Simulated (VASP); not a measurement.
# GaN (P1) in VASP: further runs

Runs on GaN. Level: PBE. Tasks: single point.

Everything below comes from runs of VASP 6.6.1. Logs are shortened: lines on timing, memory, paths and dates and some standing lists are left out, and cuts for length are marked.

### Step 1. The cell of the first run

The typed cell holds 8 atoms: a = 4.531 Å, b = 4.623 Å, c = 4.534 Å, α = 90.27°, β = 90.60°, γ = 88.48°.

### Step 2. Single point, PBE (atoms moved at random and the cell strained at random)

INCAR reads:

```
SYSTEM = GaN
ALGO = Normal
EDIFF = 1E-7
ENCUT = 520
GGA = PE
ISIF = 2
ISMEAR = 0
LASPH = .TRUE.
LCHARG = .FALSE.
LREAL = .FALSE.
LWAVE = .FALSE.
NBANDS = 46
NELM = 80
PREC = Accurate
SIGMA = 0.05
```

KPOINTS reads:

```
k-points
0
G
  6 6 6
  0 0 0
```

POSCAR reads:

```
GaN
1.0
    4.5303772184     -0.0607966054      0.0237681192
    0.0607966054     -4.6223694358      0.0104523399
   -0.0237681192      0.0104523399     -4.5337370684
Ga N
4 4
Direct
    0.0058936011     -0.0942837436      0.0774686846
    0.5524694119      0.5304565627      0.0024540344
    0.4778642224     -0.0397448851      0.4967466844
    0.0155448811      0.4931659823      0.4789166589
    0.7501682828      0.8004430579      0.7021770426
    0.2231033587      0.2207399895      0.7207021764
    0.3153001509      0.8028793581      0.2394702995
    0.6596560913      0.2863436781      0.2820644194
```

Potentials or basis: VASP PAW PBE potentials, release 64 (Ga_d, N).

Started as:

```bash
> cat potpaw_PBE.64/Ga_d/POTCAR potpaw_PBE.64/N/POTCAR > POTCAR
> mpirun -np 1 vasp_std > vasp.out
```

OUTCAR:

```text
SYSTEM = GaN
   EDIFF = 1E-7
   ENCUT = 520
   GGA = PE
   ISIF = 2
   ISMEAR = 0
   LASPH = .TRUE.
   LREAL = .FALSE.
   NELM = 80
   PREC = Accurate

 ion  position               nearest neighbor table
   1  0.006  0.906  0.077-   7 1.64   5 2.11   4 2.64   2 2.74   3 2.86
   2  0.552  0.530  0.002-   8 1.76   7 1.96   5 2.08   1 2.74
   3  0.478  0.960  0.497-   7 1.56   5 1.69   6 1.94   8 2.00   1 2.86
   4  0.016  0.493  0.479-   6 1.90   8 2.09   5 2.10   7 2.29   1 2.64
   5  0.750  0.800  0.702-   3 1.69   2 2.08   4 2.10   1 2.11
   6  0.223  0.221  0.721-   4 1.90   3 1.94
   7  0.315  0.803  0.239-   3 1.56   1 1.64   2 1.96   4 2.29
   8  0.660  0.286  0.282-   2 1.76   3 2.00   4 2.09

  LATTYP: Found a triclinic cell.
 ALAT       =     4.5308474805
 B/A-ratio  =     1.4095232817
 C/A-ratio  =     1.0006541686
 COS(alpha) =     0.0041073032
 COS(beta)  =     0.0105185635
 COS(gamma) =     0.6902202384

  Lattice vectors:

 A1 = (   4.5303772184,  -0.0607966054,   0.0237681192)
 A2 = (   4.4695806130,   4.5615728304,   0.0133157793)
 A3 = (   0.0237681192,  -0.0104523399,   4.5337370684)

Analysis of symmetry for initial positions (statically):
=====================================================================
 Subroutine PRICEL returns:
 Original cell was already a primitive cell.

 Routine SETGRP: Setting up the symmetry group for a
 triclinic supercell.

 Subroutine GETGRP returns: Found  1 space group operations
 (whereof  1 operations were pure point group operations)
 out of a pool of  2 trial point group operations.

The static configuration has the point symmetry C_1 .

Analysis of symmetry for dynamics (positions and initial velocities):
=====================================================================
 Subroutine PRICEL returns:
 Original cell was already a primitive cell.

 Routine SETGRP: Setting up the symmetry group for a
 triclinic supercell.

 Subroutine GETGRP returns: Found  1 space group operations
 (whereof  1 operations were pure point group operations)
 out of a pool of  2 trial point group operations.

The dynamic configuration has the point symmetry C_1 .

 Subroutine INISYM returns: Found  1 space group operations
 (whereof  1 operations are pure point group operations),
 and found     1 'primitive' translations

----------------------------------------------------------------------------------------

                                     Primitive cell

  volume of cell :      94.9215

  direct lattice vectors                    reciprocal lattice vectors
     4.530377218 -0.060796605  0.023768119     0.220777142  0.002901212 -0.001150736
     0.060796605 -4.622369436  0.010452340    -0.002901212 -0.216378516 -0.000483642
    -0.023768119  0.010452340 -4.533737068     0.001150736 -0.000483642 -0.220575739

  length of vectors
     4.530847481  4.622781055  4.533811419     0.220799202  0.216398505  0.220579271

  position of ions in fractional coordinates (direct lattice)
     0.005893601  0.905716256  0.077468685
     0.552469412  0.530456563  0.002454034
     0.477864222  0.960255115  0.496746684
     0.015544881  0.493165982  0.478916659
     0.750168283  0.800443058  0.702177043
     0.223103359  0.220739989  0.720702176
     0.315300151  0.802879358  0.239470299
     0.659656091  0.286343678  0.282064419

  ion indices of the primitive-cell ions
   primitive index   ion index
                 1           1
                 2           2
                 3           3
                 4           4
                 5           5
                 6           6
                 7           7
                 8           8

----------------------------------------------------------------------------------------

 KPOINTS: k-points

Automatic generation of k-mesh.
 Grid dimensions read from file:
 generate k-points for:    6    6    6

 Generating k-lattice:

  Cartesian coordinates                     Fractional coordinates (reciprocal lattice)
     0.036796190  0.000483535 -0.000191789     0.166666667  0.000000000  0.000000000
    -0.000483535 -0.036063086 -0.000080607     0.000000000  0.166666667 -0.000000000
     0.000191789 -0.000080607 -0.036762623     0.000000000  0.000000000  0.166666667

  Length of vectors
     0.036799867  0.036066418  0.036763212

  Shift w.r.t. Gamma in fractional coordinates (k-lattice)
     0.000000000  0.000000000  0.000000000

 Subroutine IBZKPT returns following result:
 ===========================================

 Found    112 irreducible k-points:

 Following reciprocal coordinates:
            Coordinates               Weight
  0.000000  0.000000  0.000000      1.000000
  0.166667  0.000000  0.000000      2.000000
  0.333333 -0.000000  0.000000      2.000000
  0.500000 -0.000000  0.000000      1.000000
 -0.000000  0.166667 -0.000000      2.000000
  0.166667  0.166667  0.000000      2.000000
[... 16 lines left out ...]
  0.333333 -0.000000  0.166667      2.000000
  0.500000 -0.000000  0.166667      2.000000
 [... further k-points ...]
   k-points           NKPTS =    112   k-points in BZ     NKDIM =    112   number of bands    NBANDS=     46
   number of dos      NEDOS =    301   number of ions     NIONS =      8
   total plane-waves  NPLWV =  46656
   dimension x,y,z NGX =    36 NGY =   36 NGZ =   36
   dimension x,y,z NGXF=    72 NGYF=   72 NGZF=   72
   ions per type =               4   4
   NGX,Y,Z   is equivalent  to a cutoff of  13.21, 12.95, 13.20 a.u.
   NGXF,Y,Z  is equivalent  to a cutoff of  26.42, 25.89, 26.40 a.u.
 SYSTEM =  GaN
   PREC   = accura    normal or accurate (medium, high low for compatibility)
   ISTART =      0    job   : 0-new  1-cont  2-samecut
   ICHARG =      2    charge: 1-file 2-atom 10-const
   ISPIN  =      1    spin polarized calculation?
   LNONCOLLINEAR =      F non collinear calculations
   LSORBIT =      F    spin-orbit coupling
   LASPH  =      T    aspherical Exc in radial PAW
   ENCUT  =  520.0 eV  38.22 Ry    6.18 a.u.   8.42  8.60  8.43*2*pi/ulx,y,z
   NELM   =     80;   NELMIN=  2; NELMDL= -5     # of ELM steps
   EDIFF  = 0.1E-06   stopping-criterion for ELM
   LREAL  =      F    real-space projection
   EDIFFG = 0.1E-05   stopping-criterion for IOM
   NSW    =      0    number of steps for IOM
   IBRION =     -1    ionic relax: 0-MD 1-quasi-New 2-CG
   NFREE  =      0    steps in history (QN), initial steepest desc. (CG)
   ISIF   =      2    stress and relaxation
   ISYM   =      2    0-nonsym 1-usesym 2-fastsym
   POTIM  = 0.5000    time-step for ionic-motion
   TEBEG  =    0.0;   TEEND  =   0.0 temperature during run
   PSTRESS=    0.0 pullay stress
   NELECT =      72.0000    total number of electrons
   NUPDOWN=      -1.0000    fix difference up-down
   EMIN   =  10.00;   EMAX   =-10.00  energy-range for DOS
   EFERMI =   0.00;   METHOD = LEGACY
   ISMEAR =     0;   SIGMA  =   0.05  broadening in eV -4-tet -1-fermi 0-gaus
   EFERMI_NEDOS =   21; number of points for ismear=-14 and -15
   IALGO  =     38    algorithm
   IMIX   =      4    mixing-type and parameters
     AMIX     =   0.40;   BMIX     =  1.00
     AMIX_MAG =   1.60;   BMIX_MAG =  1.00
  volume/ion in A,a.u.               =      11.87        80.07
  Fermi-wavevector in a.u.,A,eV,Ry     =   1.493015  2.821389 30.328656  2.229093
  Thomas-Fermi vector in A             =   2.605469
   LORBIT       =      0    0 simple, 1 ext, 2 COOP (PROOUT), +10 PAW based schemes
   GGA     = PE    functional components
   LHFCALC =     F    Hartree Fock is set to
   AEXX    =    0.0000 exact exchange contribution
   IVDW    =     0    specifies the selected vdW correction
   LEPSILON=     F    determine dielectric tensor
   LRPA    =     F    only Hartree local field effects (RPA)
 non-spin polarized calculation
 Gauss-broadening in eV      SIGMA  =   0.05
  energy-cutoff  :      520.00
  volume of cell :       94.92
 maximum number of plane-waves:      2569
 NGX is ok and might be reduce to    36
   NGX = 17   NGY = 17   NGZ = 17

 number of electron      71.9999994 magnetization

 Free energy of the ion-electron system (eV)
  ---------------------------------------------------
  ext. energy  EPLUGINS =         0.00000000
  ---------------------------------------------------
  free energy    TOTEN  =       -40.36559210 eV

  energy without entropy =      -40.36556798  energy(sigma->0) =      -40.36558004

 E-fermi :   5.6568     XC(G=0): -11.4935

 val. band max:        5.5686732388   @ k =   0.5000   0.5000   0.5000
 cond. band min:       5.7357401610   @ k =   0.0000   0.0000   0.0000
 fundamental gap:      0.1670669222
 Fermi energy:         5.6567767326

 k-point     1 :       0.0000    0.0000    0.0000
  band No.  band energies     occupation
      1     -12.7800      2.00000
      2     -10.7024      2.00000
      3     -10.0590      2.00000
      4      -9.6994      2.00000
      5      -9.5924      2.00000
      6      -9.5451      2.00000
[... 38 lines left out ...]
     45      14.2420      0.00000
     46      15.9030      0.00000

 k-point     2 :       0.1667    0.0000    0.0000
  band No.  band energies     occupation
      1     -12.7425      2.00000
      2     -10.7031      2.00000
      3     -10.0491      2.00000
      4      -9.6944      2.00000
      5      -9.5980      2.00000
      6      -9.5385      2.00000
[... 38 lines left out ...]
     45      14.2969      0.00000
     46      15.5048      0.00000

 k-point     3 :       0.3333   -0.0000    0.0000
  band No.  band energies     occupation
      1     -12.6640      2.00000
      2     -10.7064      2.00000
      3     -10.0298      2.00000
      4      -9.6864      2.00000
      5      -9.6072      2.00000
      6      -9.5265      2.00000
[... 38 lines left out ...]
     45      14.2595      0.00000
     46      15.0533      0.00000

 k-point     4 :       0.5000   -0.0000    0.0000
  band No.  band energies     occupation
      1     -12.6228      2.00000
      2     -10.7091      2.00000
      3     -10.0206      2.00000
      4      -9.6844      2.00000
      5      -9.6107      2.00000
      6      -9.5203      2.00000
[... 920 lines left out ...]
     45      14.5006      0.00000
     46      15.6946      0.00000

 k-point    23 :       0.3333   -0.0000    0.1667
  band No.  band energies     occupation
      1     -12.6365      2.00000
      2     -10.6999      2.00000
      3     -10.0259      2.00000
      4      -9.6827      2.00000
      5      -9.6010      2.00000
      6      -9.5287      2.00000
[... 38 lines left out ...]
     45      14.6570      0.00000
     46      14.8820      0.00000

 k-point    24 :       0.5000   -0.0000    0.1667
  band No.  band energies     occupation
      1     -12.6188      2.00000
      2     -10.6799      2.00000
      3     -10.0283      2.00000
      4      -9.6757      2.00000
      5      -9.5950      2.00000
      6      -9.5205      2.00000
[... 38 lines left out ...]
     45      13.9095      0.00000
     46      14.8713      0.00000

 [... further k-points ...]
[... 5 lines left out ...]
  --------------------------------------------------------------------------------------
  -------------------------------------------------------------------------------------
  Total       16.8480658      6.4856322     16.4422533      2.7940316      1.4564209    -14.2298914
  in kB      284.3780172    109.4707990    277.5283186     47.1603785     24.5828855   -240.1859264
  external PRESSURE =     223.7923783 kB  Pullay stress =       0.0000000 kB

 VOLUME and BASIS-vectors are now :
 -----------------------------------------------------------------------------
  energy-cutoff  :      520.00
  volume of cell :       94.92
      direct lattice vectors                 reciprocal lattice vectors
     4.530377218 -0.060796605  0.023768119     0.220777142  0.002901212 -0.001150736
     0.060796605 -4.622369436  0.010452340    -0.002901212 -0.216378516 -0.000483642
    -0.023768119  0.010452340 -4.533737068     0.001150736 -0.000483642 -0.220575739

 POSITION                                       TOTAL-FORCE (eV/Angst)
 -----------------------------------------------------------------------------------
      0.07992     -4.18610     -0.34162        -6.146460     -5.882785      6.226925
      2.53509     -2.48553      0.00755        -1.980178      0.640881      3.747697
      2.21148     -4.46251     -2.23072         2.176976     -9.444643     -6.923016
      0.08902     -2.27553     -2.16576        -1.168124      1.568404     -1.490898
      3.43052     -3.73821     -3.15729         4.865140      4.419347     -4.895719
      1.00703     -1.02637     -3.25986         0.156575     -1.477733     -1.623490
      1.47155     -3.72787     -1.06981        -2.134112      8.612306      5.724881
      2.99920     -1.36074     -1.26013         4.230182      1.564223     -0.766380
 -----------------------------------------------------------------------------------
    total drift:                               -0.000791      0.000490      0.000315

  FREE ENERGIE OF THE ION-ELECTRON SYSTEM (eV)
  ---------------------------------------------------
  free  energy   TOTEN  =       -40.3655920961 eV

  energy  without entropy=      -40.3655679771  energy(sigma->0) =      -40.36558004
```

Wall time 8.6 min (1 thread of Intel Xeon Platinum 8488C (Sapphire Rapids), shared host); peak memory 0.45 GiB.

Results:

```
Free energy            : -40.3656 eV
Pressure               : 22.4 GPa
Largest force          : 11.911 eV/Å
Band gap on the k mesh : 0.17 eV, indirect (least direct gap 0.32 eV)
```

Forces on the atoms (eV/Å):
```
Ga  -6.146 -5.883  6.227
Ga  -1.980  0.641  3.748
Ga   2.177 -9.445 -6.923
Ga  -1.168  1.568 -1.491
N    4.865  4.419 -4.896
N    0.157 -1.478 -1.623
N   -2.134  8.612  5.725
N    4.230  1.564 -0.766
```

Levels at points of the mesh, in eV from the valence-band top:
```csv
k point,band 32,band 33,band 34,band 35,band 36,band 37,band 38,band 39,band 40,band 41
"(0.00, 0.00, 0.00)",-2.86,-2.24,-1.18,-0.84,-0.15,0.17,1.38,2.83,3.29,3.99
"(0.50, 0.00, 0.00)",-2.61,-2.30,-1.69,-1.21,-0.88,1.75,3.22,4.18,4.36,5.26
"(0.00, 0.50, 0.00)",-3.34,-2.62,-2.51,-0.79,-0.52,1.10,2.94,4.29,4.56,5.02
"(0.50, 0.50, 0.00)",-2.39,-2.03,-1.49,-1.12,-0.26,1.56,3.26,4.26,4.92,5.48
"(0.00, 0.00, 0.50)",-2.73,-2.16,-1.86,-1.13,-0.60,1.62,3.04,3.50,4.76,5.24
"(0.50, 0.00, 0.50)",-2.95,-2.66,-2.05,-0.46,-0.14,2.33,3.50,4.42,4.65,5.37
"(0.00, 0.50, 0.50)",-2.52,-1.97,-1.48,-1.10,-0.51,2.22,3.65,3.79,5.06,5.32
"(0.50, 0.50, 0.50)",-1.90,-1.37,-0.87,-0.38,0.00,1.46,2.66,3.01,3.54,5.55
```

Caveat: the cell differs from its parent crystal (atoms moved at random and the cell strained at random); forces of over 1 eV/Å act on the atoms, so gaps and moduli don't describe the material at rest. A k mesh can miss the band edges.

### Step 3. Single point, PBE (atoms moved at random and the cell strained at random)

INCAR reads:

```
SYSTEM = GaN
ALGO = Normal ; EDIFF = 1E-7
ENCUT = 520 ; GGA = PE
ISIF = 2 ; ISMEAR = 0
LASPH = .TRUE. ; LCHARG = .FALSE.
LREAL = .FALSE. ; LWAVE = .FALSE.
NBANDS = 46 ; NELM = 100
PREC = Accurate ; SIGMA = 0.05
```

KPOINTS is that of step 2.

POSCAR reads:

```
GaN
1.0
    4.5453423616      0.0297980857      0.0177985501
   -0.0297980857     -4.5867477402      0.0150871288
   -0.0177985501      0.0150871288     -4.5711777580
Ga N
4 4
Direct
    0.0249859738      0.0028895259     -0.0219071620
    0.5031019668      0.4878105297     -0.0026083540
    0.4820920569      0.0112779015      0.5196531579
    0.0059655087      0.5262399030      0.5617692581
    0.7587080349      0.7404017858      0.7936921653
    0.2448006206      0.2287362867      0.6874553986
    0.2485563185      0.7479796947      0.2135418296
    0.7317895199      0.2546643728      0.2484037066
```

Potentials or basis: VASP PAW PBE potentials, release 64 (Ga_d, N).

Started as:

```bash
> cat potpaw_PBE.64/Ga_d/POTCAR potpaw_PBE.64/N/POTCAR > POTCAR
> mpirun -np 1 vasp_std > vasp.out
```

Wall time 17 min (1 thread of AMD EPYC 7R43 (Zen 3), shared host); peak memory 0.42 GiB.

It converged, with:

| Quantity | Value |
| --- | --- |
| Free energy | -45.8046 eV |
| Pressure | 6.1 GPa |
| Largest force | 8.057 eV/Å |
| Band gap on the k mesh | 0.55 eV, direct |

Forces on the atoms (eV/Å):
```
Ga  -1.422 -1.115 -2.398
Ga  -0.421  0.121 -1.285
Ga   4.934  3.987  4.967
Ga  -0.676  0.617  4.740
N   -1.307 -1.198  2.005
N   -2.813 -3.420 -5.113
N    0.251  0.288 -2.285
N    1.454  0.719 -0.631
```

Stress tensor (GPa, compression positive):
```
10.37  6.66  4.10
 6.66  8.76  3.57
 4.10  3.57 -0.80
```

Levels at points of the mesh, in eV from the valence-band top:
```tsv
k point	band 34	band 35	band 36	band 37	band 38	band 39
(0.00, 0.00, 0.00)	-0.55	-0.45	0.00	0.55	1.69	2.85
(0.50, 0.00, 0.00)	-1.82	-1.55	-1.20	2.90	3.68	4.85
(0.00, 0.50, 0.00)	-1.65	-1.47	-1.30	3.04	3.59	5.06
(0.50, 0.50, 0.00)	-1.72	-0.98	-0.29	4.65	4.88	4.97
(0.00, 0.00, 0.50)	-2.40	-1.28	-0.75	3.21	4.18	4.80
(0.50, 0.00, 0.50)	-1.36	-0.95	-0.88	4.21	4.77	5.02
(0.00, 0.50, 0.50)	-1.37	-1.23	-0.76	4.63	4.84	5.11
(0.50, 0.50, 0.50)	-0.89	-0.76	-0.22	3.16	3.66	3.92
```

Caveat: the cell differs from its parent crystal (atoms moved at random and the cell strained at random); forces of over 1 eV/Å act on the atoms, so gaps and moduli don't describe the material at rest.
